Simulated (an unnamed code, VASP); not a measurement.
C in VASP and in the unnamed code

POSCAR

```
C
1.0
    0.0000000000      2.1267565396      3.5617636613
    1.2279212041      0.0000000000      3.5617636613
    1.2279212041      2.1267565396      0.0000000000
C
2
Direct
    0.1667039277      0.8332960723      0.1667039277
    0.8332960723      0.1667039277      0.8332960723
```

File INCAR.step1:

```
SYSTEM = C
ALGO     = Normal         ! electronic algorithm
EDIFF    = 1E-4           ! SCF threshold, eV
ENCUT    = 520            ! plane-wave cutoff, eV
GGA      = PE             ! functional
ISMEAR   = 0              ! smearing method
LASPH    = .TRUE.         ! aspherical terms in the spheres
LCHARG   = .FALSE.        ! write CHGCAR
LREAL    = .FALSE.        ! projectors in reciprocal space
LWAVE    = .TRUE.         ! write WAVECAR
NBANDS   = 11             ! bands
NELM     = 80             ! most SCF steps
PREC     = Accurate       ! precision mode
SIGMA    = 0.05           ! smearing width, eV
```

File INCAR.step2:

```
SYSTEM = C
ALGO     = Normal         ! electronic algorithm
EDIFF    = 1E-7           ! SCF threshold, eV
ENCUT    = 520            ! plane-wave cutoff, eV
ISIF     = 2              ! what is computed and relaxed
ISMEAR   = 0              ! smearing method
ISTART   = 1            
LASPH    = .TRUE.         ! aspherical terms in the spheres
LCHARG   = .FALSE.        ! write CHGCAR
LMIXTAU  = .TRUE.       
LREAL    = .FALSE.        ! projectors in reciprocal space
LWAVE    = .FALSE.        ! write WAVECAR
METAGGA  = R2SCAN         ! meta-GGA
NBANDS   = 11             ! bands
NELM     = 80             ! most SCF steps
PREC     = Accurate       ! precision mode
SIGMA    = 0.05           ! smearing width, eV
```

KPOINTS

```
k-points
0
G
  14 14 14
  0 0 0
```

Input for the unnamed code:

```yaml
crystal:
  lattice:
    - [0.0, 2.1267565393, 3.5617636578]
    - [1.2279212043, 0.0, 3.5617636578]
    - [1.2279212043, 2.1267565393, 0.0]
  atoms:
    - { symbol: C, position: [0.1667039277, 0.8332960723, 0.1667039277] }
    - { symbol: C, position: [0.8332960723, 0.1667039277, 0.8332960723] }
basis:
  ecutwfc: 500
kpoints:
  mp_grid: { grid: [14, 14, 14] }
hamiltonian:
  xc: r2scan
scf:
  occupations: { method: gaussian, width: 0.05 }
output:
  forces: true
  stress: true
  eigenvalues: true
```

Alike in both runs: task single point; functional r2SCAN; k mesh 14 × 14 × 14; occupations gaussian, width 0.05 eV; no spin polarisation.

```csv
,VASP,unnamed code
version,VASP 6.6.1,unnamed code
potentials or method,"VASP PAW PBE potentials, release 64 (C)","scalar-relativistic, plane waves, PAW"
plane-wave cutoff (eV),520,500
valence electrons in the cell,8,8
```

```csv
,VASP,unnamed code,unnamed code less VASP
gap on the k mesh at the Fermi level (eV),0.64,0.64,-0.001
least direct gap on the mesh (eV),0.76,0.76,-0.001
pressure (GPa),0.6,0.0,-0.64
"traceless stress, the component that is largest in VASP (GPa)",-0.73,0.01,+0.747
```

VASP's potentials were made for PBE, not for r2SCAN.

Cost of the runs:

|  | VASP | unnamed code |
| --- | --- | --- |
| wall time | not given | 4.1 s |
| run on | 1 core | 2 threads |
| processor | Intel Xeon 8259CL | Arm Neoverse V2 |
| launch command | `mpirun -np 1 vasp_std > vasp.out` | `dft run input.yaml --threads 2 --pin off --max-ram 5120MiB --backend cpu --events-out ev --progress --plain --runs-dir out` |

Each run was timed once on a shared host, so it is rough. A run may also have computed things that aren't shown. The unnamed code was a development build.
